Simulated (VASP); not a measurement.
Write the native input for VASP 6.6.1 that does the following.

```
Task                   : single point
Functional             : PBEsol
Potentials or basis    : VASP PAW PBE potentials, release 64 (Be, S, H)
Cutoff                 : 520 eV
k mesh                 : 4 × 4 × 1
Occupations            : gaussian, width 0.15 eV
Spin                   : no spin polarisation
Dipole correction      : no
Further INCAR settings : ALGO = Normal; EDIFF = 1e-06; NBANDS = 29; NELMDL = -8
```

The structure of Be12H2S lies in POSCAR:

```
Be12H2S
1.0
    4.5800000000      0.0000000000      0.0000000000
    2.2900000000      3.9663960000      0.0000000000
    0.0000000000      0.0000000000     15.5884300000
Be S H
12 1 2
Direct
    0.0000000000      0.0000000000      0.0641500780
    0.5000000000      0.0000000000      0.0641500780
    0.0000000000      0.5000000000      0.0641500780
    0.5000000000      0.5000000000      0.0641500780
   -0.1690337597      0.3356810566      0.1763207712
    0.3351190718      0.3317959175      0.1754074015
   -0.1697418159      0.8340770816      0.1763259033
    0.3342726935      0.8331515562      0.1805535259
   -0.0105556499      0.0053287670      0.2884584913
    0.4992005674      0.0038001753      0.2931198331
    0.0039958405      0.4994851750      0.2873613314
    0.4998956825      0.4963715171      0.2915358378
    0.5018707760      0.7166815921      0.4668053165
    0.6294766217      0.9126393330      0.4946595007
    0.1890489702      0.9420252037      0.4973119166
```

One way to write it, as run:

INCAR

```
PREC = Accurate
ENCUT = 520
EDIFF = 1E-6
ISMEAR = 0
SIGMA = 0.15
LREAL = F
LASPH = T
NELM = 120
ALGO = Normal
ISIF = 2
LWAVE = F
LCHARG = F
GGA = PS
NBANDS = 29
GGA_COMPAT = F
NELMDL = -8
```

KPOINTS

```
regular mesh
0
Gamma
  4 4 1
```

Potentials or basis: VASP PAW PBE potentials, release 64 (Be, S, H).

Run with:

```bash
$ cat potpaw_PBE.64/Be/POTCAR potpaw_PBE.64/S/POTCAR potpaw_PBE.64/H/POTCAR > POTCAR
$ mpirun -np 1 vasp_std > vasp.out
```

It gave:

- Largest force: 0.266 eV/Å
- Band gap on the k mesh: zero (bands 16 and 17 overlap by 1.65 eV)

Caveat: the k points lie up to 0.40 Å⁻¹ apart, too coarse for converged energies and pressures of a metal; there is no dipole correction, which matters where the two faces differ; the PAW data sets were made with another functional, which shifts forces and pressure a little.

It used 160 s of CPU time on 1 thread of Intel(R) Xeon(R) Processor (Emerald Rapids), with other jobs on the host.
